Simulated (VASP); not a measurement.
# LiBr (Fm-3m) in VASP: notebook, part 2 of 2

VASP 6.6.1. The steps go on from the part before.

## (3) Elastic constants, PBEsol

This run uses another cell than the first one, of 15.96 Å³/atom.

Contents of INCAR:

```
  PREC = Accurate
  ENCUT = 750
  EDIFF = 1E-8
  ISMEAR = 0
  SIGMA = 0.01
  LREAL = False
  LASPH = True
  NELM = 120
  ALGO = Normal
  ISIF = 3
  LWAVE = False
  LCHARG = True
  GGA = PS
  NBANDS = 12
  IBRION = 6
  NFREE = 2
  POTIM = 0.015
  NSW = 1
  GGA_COMPAT = False
```

Contents of KPOINTS:

```
Automatic mesh
0
Gamma
  8 8 8
```

Contents of POSCAR:

```
LiBr
1.0
    0.0000000000      2.5176885214      2.5176885214
    2.5176885214      0.0000000000      2.5176885214
    2.5176885214      2.5176885214      0.0000000000
Li Br
1 1
Direct
    0.0000000000      0.0000000000      0.0000000000
    0.5000000000      0.5000000000      0.5000000000
```

Potentials or basis: VASP PAW PBE potentials, release 64 (Li_sv, Br).

The run is started by

```console
$ cat potpaw_PBE.64/Li_sv/POTCAR potpaw_PBE.64/Br/POTCAR > POTCAR
$ mpirun -np 1 vasp_std > vasp.out
```

OUTCAR:

```text
PREC = Accurate
   ENCUT = 750
   EDIFF = 1E-8
   ISMEAR = 0
   LREAL = False
   LASPH = True
   NELM = 120
   ISIF = 3
   GGA = PS
   IBRION = 6
   NFREE = 2
   POTIM = 0.015
   NSW = 1

 ion  position               nearest neighbor table
   1  0.000  0.000  0.000-   2 2.52   2 2.52   2 2.52   2 2.52   2 2.52   2 2.52
   2  0.500  0.500  0.500-   1 2.52   1 2.52   1 2.52   1 2.52   1 2.52   1 2.52

  LATTYP: Found a face centered cubic cell.
 ALAT       =     5.0353770428

  Lattice vectors:

 A1 = (   0.0000000000,   2.5176885214,   2.5176885214)
 A2 = (   2.5176885214,   0.0000000000,   2.5176885214)
 A3 = (   2.5176885214,   2.5176885214,   0.0000000000)

Analysis of symmetry for initial positions (statically):
=====================================================================
[... 784 lines left out ...]
  x     0.00000     0.00000     0.00000     0.00000     0.00000     0.00000
  y     0.00000     0.00000     0.00000     0.00000     0.00000     0.00000
  z     0.00000     0.00000     0.00000     0.00000     0.00000     0.00000

 INTERNAL STRAIN TENSOR FOR ION    2 for displacements in x,y,z  (eV/Angst):
          X           Y           Z          XY          YZ          ZX
  --------------------------------------------------------------------------------
  x     0.00000     0.00000     0.00000     0.00000     0.00000     0.00000
  y     0.00000     0.00000     0.00000     0.00000     0.00000     0.00000
  z     0.00000     0.00000     0.00000     0.00000     0.00000     0.00000

 Eigenvectors and eigenvalues of the dynamical matrix
 ----------------------------------------------------

   1 f  =    9.302165 THz    58.447227 2PiTHz  310.286830 cm-1    38.470647 meV
             X         Y         Z           dx          dy          dz
      0.000000  0.000000  0.000000     0.000000    0.958771    0.000000
      2.517689  2.517689  2.517689     0.000000   -0.284179    0.000000
[... 21 lines left out ...]
   6 f/i=    0.001767 THz     0.011099 2PiTHz    0.058925 cm-1     0.007306 meV
             X         Y         Z           dx          dy          dz
      0.000000  0.000000  0.000000     0.000000   -0.284179    0.000000
      2.517689  2.517689  2.517689     0.000000   -0.958771    0.000000

--------------------------------------------------------------------------------------------------------

 ELASTIC MODULI CONTR FROM IONIC RELAXATION (kBar)
 Direction    XX          YY          ZZ          XY          YZ          ZX
 --------------------------------------------------------------------------------
 XX           0.0000      0.0000      0.0000      0.0000      0.0000      0.0000
 YY           0.0000      0.0000      0.0000      0.0000      0.0000      0.0000
 ZZ           0.0000      0.0000      0.0000      0.0000      0.0000      0.0000
 XY           0.0000      0.0000      0.0000      0.0000      0.0000      0.0000
 YZ           0.0000      0.0000      0.0000      0.0000      0.0000      0.0000
 ZX           0.0000      0.0000      0.0000      0.0000      0.0000      0.0000
 --------------------------------------------------------------------------------

 TOTAL ELASTIC MODULI (kBar)
 Direction    XX          YY          ZZ          XY          YZ          ZX
 --------------------------------------------------------------------------------
 XX        1288.8736    241.2346    241.2346     -0.0000      0.0000     -0.0000
 YY         241.2346   1288.8736    241.2346      0.0000     -0.0000     -0.0000
 ZZ         241.2346    241.2346   1288.8736      0.0000      0.0000      0.0000
 XY          -0.0000      0.0000      0.0000    311.9181      0.0000      0.0000
 YZ           0.0000     -0.0000      0.0000      0.0000    311.9181      0.0000
 ZX          -0.0000     -0.0000      0.0000      0.0000      0.0000    311.9181
 --------------------------------------------------------------------------------
```

OSZICAR:

```text
N       E                     dE             d eps       ncg     rms          rms(c)
DAV:   1     0.489311750110E+02    0.48931E+02   -0.49895E+03   696   0.101E+03
DAV:   2    -0.376699281762E+01   -0.52698E+02   -0.49727E+02   884   0.162E+02
[... 187 lines left out ...]
DAV:   2    -0.673578012791E+01   -0.25615E-02   -0.26709E-02  1640   0.104E+00    0.557E-02
DAV:   3    -0.673573061873E+01    0.49509E-04   -0.27981E-04  1804   0.101E-01    0.347E-02
DAV:   4    -0.673571606919E+01    0.14550E-04   -0.82019E-05  1632   0.553E-02    0.106E-02
DAV:   5    -0.673571705684E+01   -0.98765E-06   -0.74627E-06  1612   0.188E-02    0.560E-03
DAV:   6    -0.673571707827E+01   -0.21426E-07   -0.10712E-07  1848   0.223E-03    0.357E-03
DAV:   7    -0.673571706104E+01    0.17226E-07   -0.69182E-08  1664   0.182E-03    0.486E-04
DAV:   8    -0.673571705973E+01    0.13098E-08   -0.10076E-08  1220   0.659E-04
  17 F= -.67357171E+01 E0= -.67357171E+01  d E =-.409368-133
```

stdout:

```text
POSCAR found type information on POSCAR LiBr
 POSCAR found :  2 types and       2 ions
 scaLAPACK will be used
 -----------------------------------------------------------------------------
|                                                                             |
|                                                                             |
|     You enforced a specific xc type in the INCAR file but a different       |
|     I HOPE YOU KNOW WHAT YOU ARE DOING!                                     |
|                                                                             |
[... 33 lines left out ...]
 Finite differences progress:
 bond charge predicted
 Finite differences progress:
 bond charge predicted
 Finite differences progress:
 bond charge predicted
 Finite differences progress:
 bond charge predicted
 Finite differences progress:
 bond charge predicted
 Finite differences progress:
```

Run time: 4.4 min. Hardware: 1 thread of Intel Xeon Platinum 8488C (Sapphire Rapids), shared host; peak memory 0.32 GiB.

What came out:

| Quantity | Value |
| --- | --- |
| Elastic constants C11, C12, C44 | 139, 34, 31 GPa |
| Voigt bulk modulus | 69 GPa |
| Highest phonon frequency at Γ, LO-TO splitting left out | 310 cm⁻¹ |

Phonon frequencies in cm⁻¹ (negative: imaginary):
| q point | frequencies |
| --- | --- |
| (0.000, 0.000, 0.000) | 0 0 0 310 310 310 |

Elastic tensor in Voigt notation (GPa, in the Cartesian axes of the cell as first typed):
```
139  34  34   0   0   0
 34 139  34   0   0   0
 34  34 139   0   0   0
  0   0   0  31   0   0
  0   0   0   0  31   0
  0   0   0   0   0  31
```

Clamped-ion elastic tensor (GPa):
```
139  34  34   0   0   0
 34 139  34   0   0   0
 34  34 139   0   0   0
  0   0   0  31   0   0
  0   0   0   0  31   0
  0   0   0   0   0  31
```

Note on the elastic constants: the cell is under a pressure of 10.0 GPa, the mean of the first three numbers on the first "in kB" line of OUTCAR. With IBRION = 6, VASP's tables follow a convention in which the nine constants of the upper-left block (C11, C12, …, C33) lack the cell's pressure, while stability, moduli and sound speeds follow from the slopes of stress against strain, which include it. So 10.0 GPa was added to those nine, and the others, such as C44, are unchanged. That makes C11 139 GPa in place of 129, and the Voigt bulk modulus 69 GPa in place of 59. The table in the OUTCAR excerpt is as VASP printed it.

Caveat: the cell is under stress, which shifts elastic constants; the PAW data sets were made with another functional, which shifts forces and pressure a little.

## (4) Elastic constants, PBEsol

This run uses another cell than the first one, of 16.74 Å³/atom.

Contents of INCAR:

```
SYSTEM = LiBr
PREC = Accurate
ENCUT = 750
EDIFF = 1E-8
ISMEAR = 0
SIGMA = 0.01
LREAL = .FALSE.
LASPH = .TRUE.
NELM = 120
ALGO = Normal
ISIF = 3
LWAVE = .FALSE.
LCHARG = .FALSE.
GGA = PS
IBRION = 6
NFREE = 2
POTIM = 0.015
NSW = 1
GGA_COMPAT = .FALSE.
```

Contents of KPOINTS:

```
Automatic mesh
0
G
  8 8 8
  0 0 0
```

Contents of POSCAR:

```
LiBr
1.0
    0.0000000000      2.5581673077      2.5581673077
    2.5581673077      0.0000000000      2.5581673077
    2.5581673077      2.5581673077      0.0000000000
Li Br
1 1
Direct
    0.0000000000      0.0000000000      0.0000000000
    0.5000000000      0.5000000000      0.5000000000
```

The run is started by

```console
$ cat potpaw_PBE.64/Li_sv/POTCAR potpaw_PBE.64/Br/POTCAR > POTCAR
$ mpirun -np 1 vasp_std > vasp.out
```

Wall time 3.6 min (1 thread of Intel Xeon Platinum 8488C (Sapphire Rapids), shared host); peak memory 0.3 GiB.

It converged, with:

| Item | Value |
| --- | --- |
| Elastic constants C11, C12, C44 | 115, 29, 28 GPa |
| Voigt bulk modulus | 58 GPa |
| Highest phonon frequency at Γ, LO-TO splitting left out | 281 cm⁻¹ |

Phonon frequencies in cm⁻¹ (negative: imaginary):
| q point | frequencies |
| --- | --- |
| (0.000, 0.000, 0.000) | 0 0 0 281 281 281 |

Elastic tensor in Voigt notation (GPa, in the Cartesian axes of the cell as first typed):
```
115  29  29   0   0   0
 29 115  29   0   0   0
 29  29 115   0   0   0
  0   0   0  28   0   0
  0   0   0   0  28   0
  0   0   0   0   0  28
```

Clamped-ion elastic tensor (GPa):
```
115  29  29   0   0   0
 29 115  29   0   0   0
 29  29 115   0   0   0
  0   0   0  28   0   0
  0   0   0   0  28   0
  0   0   0   0   0  28
```

Note on the elastic constants: here the cell is under a pressure of 7.0 GPa, so 7.0 GPa was added to the nine constants of the upper-left block (C11, C12, …, C33). That makes C11 115 GPa in place of 108, and the Voigt bulk modulus 58 GPa in place of 51.

Caveat: the cell is under stress, which shifts elastic constants; the PAW data sets were made with another functional, which shifts forces and pressure a little.

## (5) Elastic constants, PBEsol

This run uses another cell than the first one, of 17.76 Å³/atom.

Contents of INCAR:

```
ALGO = Normal
EDIFF = 1E-8
ENCUT = 750
GGA = PS
GGA_COMPAT = False
IBRION = 6
ISIF = 3
ISMEAR = 0
LASPH = True
LCHARG = True
LREAL = False
LWAVE = False
NBANDS = 12
NELM = 120
NFREE = 2
NSW = 1
POTIM = 0.015
PREC = Accurate
SIGMA = 0.01
```

Contents of KPOINTS:

```
k-points
0
Gamma
  8 8 8
```

Contents of POSCAR:

```
LiBr
1.0
    0.0000000000      2.6089206617      2.6089206617
    2.6089206617      0.0000000000      2.6089206617
    2.6089206617      2.6089206617      0.0000000000
Li Br
1 1
Direct
    0.0000000000      0.0000000000      0.0000000000
    0.5000000000      0.5000000000      0.5000000000
```

The run is started by

```console
$ cat potpaw_PBE.64/Li_sv/POTCAR potpaw_PBE.64/Br/POTCAR > POTCAR
$ mpirun -np 1 vasp_std > vasp.out
```

Wall time 7.4 min (1 thread of Intel Xeon Platinum 8488C (Sapphire Rapids), shared host); peak memory 0.35 GiB.

Results (log left out):

| Item | Value |
| --- | --- |
| Elastic constants C11, C12, C44 | 89, 24, 25 GPa |
| Voigt bulk modulus | 46 GPa |
| Highest phonon frequency at Γ, LO-TO splitting left out | 245 cm⁻¹ |

Phonon frequencies in cm⁻¹ (negative: imaginary):
```tsv
q point	frequencies
(0.000, 0.000, 0.000)	0 0 0 245 245 245
```

Elastic tensor in Voigt notation (GPa, in the Cartesian axes of the cell as first typed):
```
89 24 24  0  0  0
24 89 24  0  0  0
24 24 89  0  0  0
 0  0  0 25  0  0
 0  0  0  0 25  0
 0  0  0  0  0 25
```

Clamped-ion elastic tensor (GPa):
```
89 24 24  0  0  0
24 89 24  0  0  0
24 24 89  0  0  0
 0  0  0 25  0  0
 0  0  0  0 25  0
 0  0  0  0  0 25
```

Note on the elastic constants: here the cell is under a pressure of 4.0 GPa, so 4.0 GPa was added to the nine constants of the upper-left block (C11, C12, …, C33). That makes C11 89 GPa in place of 85, and the Voigt bulk modulus 46 GPa in place of 42.

Caveat: the cell is under stress, which shifts elastic constants; the PAW data sets were made with another functional, which shifts forces and pressure a little.
